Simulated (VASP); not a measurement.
# Li16H (a cell with a defect) in VASP: single point with PBE

Aim: the single point of Li16H (a cell with a defect) with PBE.

Program: VASP 6.6.1. These are calculated values, not measurements. Logs are shortened: lines on timing, memory, paths and dates and some standing lists are left out, and cuts for length are marked.

## Step 1: The cell of the first run

The cell holds a defect, 17 atoms: a = 6.980 Å, b = 6.980 Å, c = 6.980 Å, α = 90.00°, β = 90.00°, γ = 90.00°.

## Step 2: Single point, PBE

Input file INCAR:

```
PREC = Accurate ; ENCUT = 520
EDIFF = 1E-6 ; ISMEAR = -1
SIGMA = 0.05 ; LREAL = Auto
LASPH = T ; NELM = 60
ALGO = Normal ; ISIF = 2
LWAVE = F ; LCHARG = T
GGA = PE ; LELF = T
LVHAR = T ; NBANDS = 38
```

Input file KPOINTS:

```
regular mesh
0
Gamma
  3 3 3
```

Input file POSCAR:

```
Li16H
1.0
    6.9800000000      0.0000000000      0.0000000000
    0.0000000000      6.9800000000      0.0000000000
    0.0000000000      0.0000000000      6.9800000000
Li H
16 1
Direct
    0.0001950727      0.0034984594      0.0229023461
    0.4995749808     -0.0071400281      0.0083713764
    0.0008744326      0.4801325934     -0.0155288211
    0.0000808944      0.0035906249      0.4780116041
    0.2674611733      0.2699117351      0.2503372992
    0.5003628311      0.5137906649     -0.0106373761
    0.4995262710     -0.0072341884      0.4922593035
    0.7353759957      0.2697929619      0.2503429076
    0.0008677847      0.4800867466      0.5166681773
    0.2286168836      0.7463874888      0.2499757411
    0.2614505306      0.2353804412      0.7501185154
    0.5003395104      0.5141868037      0.5111356344
    0.7736264810      0.7465779066      0.2500939723
    0.7398468840      0.2363598190      0.7501421042
    0.2426252857      0.7572845722      0.7497704589
    0.7589700381      0.7570551858      0.7498200173
    0.0001569902      0.8749447329      0.2500903595
```

Potentials or basis: VASP PAW PBE potentials, release 64 (Li_sv, H).

Run with:

```sh
cat potpaw_PBE.64/Li_sv/POTCAR potpaw_PBE.64/H/POTCAR > POTCAR
mpirun -np 1 vasp_std > vasp.out
```

OUTCAR:

```text
PREC = Accurate
   ENCUT = 520
   EDIFF = 1E-6
   ISMEAR = -1
   LREAL = Auto
   LASPH = T
   NELM = 60
   ISIF = 2
   GGA = PE

 ion  position               nearest neighbor table
   1  0.000  0.003  0.023-
   2  0.500  0.993  0.008-
   3  0.001  0.480  0.984-
   4  0.000  0.004  0.478-
   5  0.267  0.270  0.250-
   6  0.500  0.514  0.989-
[... 9 lines left out ...]
  16  0.759  0.757  0.750-
  17  0.000  0.875  0.250-

  LATTYP: Found a simple cubic cell.
 ALAT       =     6.9800000000

  Lattice vectors:

 A1 = (   6.9800000000,   0.0000000000,   0.0000000000)
 A2 = (   0.0000000000,   6.9800000000,   0.0000000000)
 A3 = (   0.0000000000,   0.0000000000,   6.9800000000)

Analysis of symmetry for initial positions (statically):
=====================================================================
 Subroutine PRICEL returns:
 Original cell was already a primitive cell.

 Routine SETGRP: Setting up the symmetry group for a
 simple cubic supercell.

 Subroutine GETGRP returns: Found  1 space group operations
 (whereof  1 operations were pure point group operations)
 out of a pool of 48 trial point group operations.

The static configuration has the point symmetry C_1 .

Analysis of symmetry for dynamics (positions and initial velocities):
=====================================================================
 Subroutine PRICEL returns:
 Original cell was already a primitive cell.

 Routine SETGRP: Setting up the symmetry group for a
 simple cubic supercell.

 Subroutine GETGRP returns: Found  1 space group operations
 (whereof  1 operations were pure point group operations)
 out of a pool of 48 trial point group operations.

The dynamic configuration has the point symmetry C_1 .

 Subroutine INISYM returns: Found  1 space group operations
 (whereof  1 operations are pure point group operations),
 and found     1 'primitive' translations

----------------------------------------------------------------------------------------

                                     Primitive cell

  volume of cell :     340.0684

  direct lattice vectors                    reciprocal lattice vectors
     6.980000000  0.000000000  0.000000000     0.143266476  0.000000000  0.000000000
     0.000000000  6.980000000  0.000000000     0.000000000  0.143266476  0.000000000
     0.000000000  0.000000000  6.980000000     0.000000000  0.000000000  0.143266476

  length of vectors
     6.980000000  6.980000000  6.980000000     0.143266476  0.143266476  0.143266476

  position of ions in fractional coordinates (direct lattice)
     0.000195073  0.003498459  0.022902346
     0.499574981  0.992859972  0.008371376
     0.000874433  0.480132593  0.984471179
     0.000080894  0.003590625  0.478011604
     0.267461173  0.269911735  0.250337299
     0.500362831  0.513790665  0.989362624
[... 9 lines left out ...]
     0.758970038  0.757055186  0.749820017
     0.000156990  0.874944733  0.250090359

  ion indices of the primitive-cell ions
   primitive index   ion index
                 1           1
                 2           2
                 3           3
                 4           4
                 5           5
                 6           6
[... 9 lines left out ...]
                16          16
                17          17

----------------------------------------------------------------------------------------

 KPOINTS: regular mesh

Automatic generation of k-mesh.
 Grid dimensions read from file:
 generate k-points for:    3    3    3

 Generating k-lattice:

  Cartesian coordinates                     Fractional coordinates (reciprocal lattice)
     0.047755492  0.000000000  0.000000000     0.333333333  0.000000000  0.000000000
     0.000000000  0.047755492  0.000000000     0.000000000  0.333333333  0.000000000
     0.000000000  0.000000000  0.047755492     0.000000000  0.000000000  0.333333333

  Length of vectors
     0.047755492  0.047755492  0.047755492

  Shift w.r.t. Gamma in fractional coordinates (k-lattice)
     0.000000000  0.000000000  0.000000000

 Subroutine IBZKPT returns following result:
 ===========================================

 Found     14 irreducible k-points:

 Following reciprocal coordinates:
            Coordinates               Weight
  0.000000  0.000000  0.000000      1.000000
  0.333333  0.000000  0.000000      2.000000
  0.000000  0.333333  0.000000      2.000000
  0.000000  0.000000  0.333333      2.000000
  0.333333  0.333333  0.000000      2.000000
  0.000000  0.333333  0.333333      2.000000
  0.333333  0.000000  0.333333      2.000000
 -0.333333  0.333333  0.000000      2.000000
 -0.333333  0.000000  0.333333      2.000000
  0.000000 -0.333333  0.333333      2.000000
  0.333333  0.333333  0.333333      2.000000
 -0.333333  0.333333  0.333333      2.000000
 -0.333333 -0.333333  0.333333      2.000000
  0.333333 -0.333333  0.333333      2.000000
   k-points           NKPTS =     14   k-points in BZ     NKDIM =     14   number of bands    NBANDS=     38
   number of dos      NEDOS =    301   number of ions     NIONS =     17
   total plane-waves  NPLWV = 157464
   dimension x,y,z NGX =    54 NGY =   54 NGZ =   54
   dimension x,y,z NGXF=   108 NGYF=  108 NGZF=  108
   ions per type =              16   1
   NGX,Y,Z   is equivalent  to a cutoff of  12.86, 12.86, 12.86 a.u.
   NGXF,Y,Z  is equivalent  to a cutoff of  25.72, 25.72, 25.72 a.u.
 SYSTEM =  unknown system
   PREC   = accura    normal or accurate (medium, high low for compatibility)
   ISTART =      0    job   : 0-new  1-cont  2-samecut
   ICHARG =      2    charge: 1-file 2-atom 10-const
   ISPIN  =      1    spin polarized calculation?
   LNONCOLLINEAR =      F non collinear calculations
   LSORBIT =      F    spin-orbit coupling
   LASPH  =      T    aspherical Exc in radial PAW
   ENCUT  =  520.0 eV  38.22 Ry    6.18 a.u.  12.98 12.98 12.98*2*pi/ulx,y,z
   NELM   =     60;   NELMIN=  2; NELMDL= -5     # of ELM steps
   EDIFF  = 0.1E-05   stopping-criterion for ELM
   LREAL  =      T    real-space projection
   EDIFFG = 0.1E-04   stopping-criterion for IOM
   NSW    =      0    number of steps for IOM
   IBRION =     -1    ionic relax: 0-MD 1-quasi-New 2-CG
   NFREE  =      0    steps in history (QN), initial steepest desc. (CG)
   ISIF   =      2    stress and relaxation
   ISYM   =      2    0-nonsym 1-usesym 2-fastsym
   POTIM  = 0.5000    time-step for ionic-motion
   TEBEG  =    0.0;   TEEND  =   0.0 temperature during run
   PSTRESS=    0.0 pullay stress
   NELECT =      49.0000    total number of electrons
   NUPDOWN=      -1.0000    fix difference up-down
   EMIN   =  10.00;   EMAX   =-10.00  energy-range for DOS
   EFERMI =   0.00;   METHOD = LEGACY
   ISMEAR =    -1;   SIGMA  =   0.05  broadening in eV -4-tet -1-fermi 0-gaus
   EFERMI_NEDOS =   21; number of points for ismear=-14 and -15
   IALGO  =     38    algorithm
   IMIX   =      4    mixing-type and parameters
     AMIX     =   0.40;   BMIX     =  1.00
     AMIX_MAG =   1.60;   BMIX_MAG =  1.00
  volume/ion in A,a.u.               =      20.00       134.99
  Fermi-wavevector in a.u.,A,eV,Ry     =   0.858258  1.621873 10.022155  0.736608
  Thomas-Fermi vector in A             =   1.975436
   LORBIT       =      0    0 simple, 1 ext, 2 COOP (PROOUT), +10 PAW based schemes
   GGA     = PE    functional components
   LHFCALC =     F    Hartree Fock is set to
   AEXX    =    0.0000 exact exchange contribution
   IVDW    =     0    specifies the selected vdW correction
   LEPSILON=     F    determine dielectric tensor
   LRPA    =     F    only Hartree local field effects (RPA)
 non-spin polarized calculation
  energy-cutoff  :      520.00
  volume of cell :      340.07
 maximum number of plane-waves:      9180
 NGX is ok and might be reduce to    54

 number of electron      48.9999982 magnetization

 Free energy of the ion-electron system (eV)
  ---------------------------------------------------
  ext. energy  EPLUGINS =         0.00000000
  ---------------------------------------------------
  free energy    TOTEN  =       -34.27239573 eV

  energy without entropy =      -34.18500807  energy(sigma->0) =      -34.22870190

 E-fermi :   0.5031     XC(G=0):  -6.9650

 val. band max:        0.4727936399   @ k =  -0.3333   0.3333   0.0000
 cond. band min:       0.5064072454   @ k =  -0.3333   0.3333   0.0000
 fundamental gap:      0.0336136055
 Fermi energy:         0.5031107955

 k-point     1 :       0.0000    0.0000    0.0000
  band No.  band energies     occupation
      1     -46.1423      2.00000
      2     -46.1370      2.00000
      3     -46.1359      2.00000
      4     -46.1339      2.00000
      5     -46.0727      2.00000
      6     -46.0681      2.00000
[... 28 lines left out ...]
     35       3.5936      0.00000
     36       3.7666      0.00000

 k-point     2 :       0.3333    0.0000    0.0000
  band No.  band energies     occupation
      1     -46.1418      2.00000
      2     -46.1379      2.00000
      3     -46.1360      2.00000
      4     -46.1334      2.00000
      5     -46.0724      2.00000
      6     -46.0684      2.00000
[... 28 lines left out ...]
     35       3.7608      0.00000
     36       3.7622      0.00000

 k-point     3 :       0.0000    0.3333    0.0000
  band No.  band energies     occupation
      1     -46.1423      2.00000
      2     -46.1370      2.00000
      3     -46.1359      2.00000
      4     -46.1339      2.00000
      5     -46.0726      2.00000
      6     -46.0681      2.00000
[... 28 lines left out ...]
     35       3.7493      0.00000
     36       3.7493      0.00000

 k-point     4 :       0.0000    0.0000    0.3333
  band No.  band energies     occupation
      1     -46.1419      2.00000
      2     -46.1375      2.00000
      3     -46.1364      2.00000
      4     -46.1334      2.00000
      5     -46.0724      2.00000
      6     -46.0683      2.00000
[... 28 lines left out ...]
     35       3.7605      0.00000
     36       3.7623      0.00000

 k-point     5 :       0.3333    0.3333    0.0000
  band No.  band energies     occupation
      1     -46.1418      2.00000
      2     -46.1379      2.00000
      3     -46.1360      2.00000
      4     -46.1335      2.00000
      5     -46.0724      2.00000
      6     -46.0684      2.00000
[... 265 lines left out ...]
 k-point    12 :      -0.3333    0.3333    0.3333
  band No.  band energies     occupation
      1     -46.1414      2.00000
      2     -46.1379      2.00000
      3     -46.1369      2.00000
      4     -46.1330      2.00000
      5     -46.0722      2.00000
      6     -46.0685      2.00000
[... 28 lines left out ...]
     35       3.6673      0.00000
     36       3.8370      0.00000

 k-point    13 :      -0.3333   -0.3333    0.3333
  band No.  band energies     occupation
      1     -46.1414      2.00000
      2     -46.1379      2.00000
      3     -46.1369      2.00000
      4     -46.1330      2.00000
      5     -46.0722      2.00000
      6     -46.0685      2.00000
[... 28 lines left out ...]
     35       3.6670      0.00000
     36       3.8372      0.00000

 k-point    14 :       0.3333   -0.3333    0.3333
  band No.  band energies     occupation
      1     -46.1414      2.00000
      2     -46.1379      2.00000
      3     -46.1369      2.00000
      4     -46.1330      2.00000
      5     -46.0722      2.00000
      6     -46.0685      2.00000
[... 28 lines left out ...]
     35       3.6674      0.00000
     36       3.8369      0.00000
 [bands above 36 left out]

------------------------ aborting loop because EDIFF is reached ----------------------------------------

  FORCE on cell =-STRESS in cart. coord.  units (eV):
  Direction    XX          YY          ZZ          XY          YZ          ZX
  --------------------------------------------------------------------------------------
  -------------------------------------------------------------------------------------
  Total       -1.3246707     -1.6048169     -1.3246269      0.0217725     -0.0077786      0.0009744
  in kB       -6.2409720     -7.5608357     -6.2407660      0.1025776     -0.0366478      0.0045906
  external PRESSURE =      -6.6808579 kB  Pullay stress =       0.0000000 kB

 VOLUME and BASIS-vectors are now :
 -----------------------------------------------------------------------------
  energy-cutoff  :      520.00
  volume of cell :      340.07
      direct lattice vectors                 reciprocal lattice vectors
     6.980000000  0.000000000  0.000000000     0.143266476  0.000000000  0.000000000
     0.000000000  6.980000000  0.000000000     0.000000000  0.143266476  0.000000000
     0.000000000  0.000000000  6.980000000     0.000000000  0.000000000  0.143266476

 POSITION                                       TOTAL-FORCE (eV/Angst)
 -----------------------------------------------------------------------------------
      0.00136      0.02442      0.15986         0.006061      0.001830     -0.002560
      3.48703      6.93016      0.05843         0.013645     -0.001181     -0.000901
      0.00610      3.35133      6.87161         0.001493      0.006388     -0.008729
      0.00056      0.02506      3.33652         0.007100     -0.004327     -0.009665
      1.86688      1.88398      1.74735        -0.004095     -0.005151      0.000885
      3.49253      3.58626      6.90575         0.004505      0.001019     -0.002764
[... 9 lines left out ...]
      5.29761      5.28425      5.23374        -0.007181     -0.000248      0.004954
      0.00110      6.10711      1.74563         0.015048      0.002016      0.005615
 -----------------------------------------------------------------------------------
    total drift:                                0.004637     -0.003866     -0.000344

  FREE ENERGIE OF THE ION-ELECTRON SYSTEM (eV)
  ---------------------------------------------------
  free  energy   TOTEN  =       -34.2723957309 eV

  energy  without entropy=      -34.1850080670  energy(sigma->0) =      -34.22870190
```

Wall time 2.2 min (1 thread of Intel Xeon 6975P-C (Granite Rapids), shared host); peak memory 0.41 GiB.

Results:

| Item | Value |
| --- | --- |
| Free energy | -34.2724 eV |
| Largest force | 0.022 eV/Å |
| Band gap on the k mesh | zero (an odd number of electrons rules out a gap without spin polarisation) |

Forces on the atoms (eV/Å):
```
Li   0.006  0.002 -0.003
Li   0.014 -0.001 -0.001
Li   0.001  0.006 -0.009
Li   0.007 -0.004 -0.010
Li  -0.004 -0.005  0.001
Li   0.005  0.001 -0.003
Li   0.013  0.001 -0.003
Li  -0.010 -0.003  0.001
Li   0.002  0.005  0.002
Li  -0.022  0.004  0.003
Li  -0.006  0.010  0.002
Li   0.005 -0.003  0.000
Li  -0.011 -0.010  0.002
Li  -0.008  0.001  0.002
Li   0.000 -0.005  0.005
Li  -0.007  0.000  0.005
H    0.015  0.002  0.006
```

Caveat: the cutoff is under 1.25 times the usual one of these potentials, so pressure, stress and relaxed cells hold a basis-set (Pulay) error.

The gap in the log of VASP goes by the Fermi energy; the results here count the filled bands.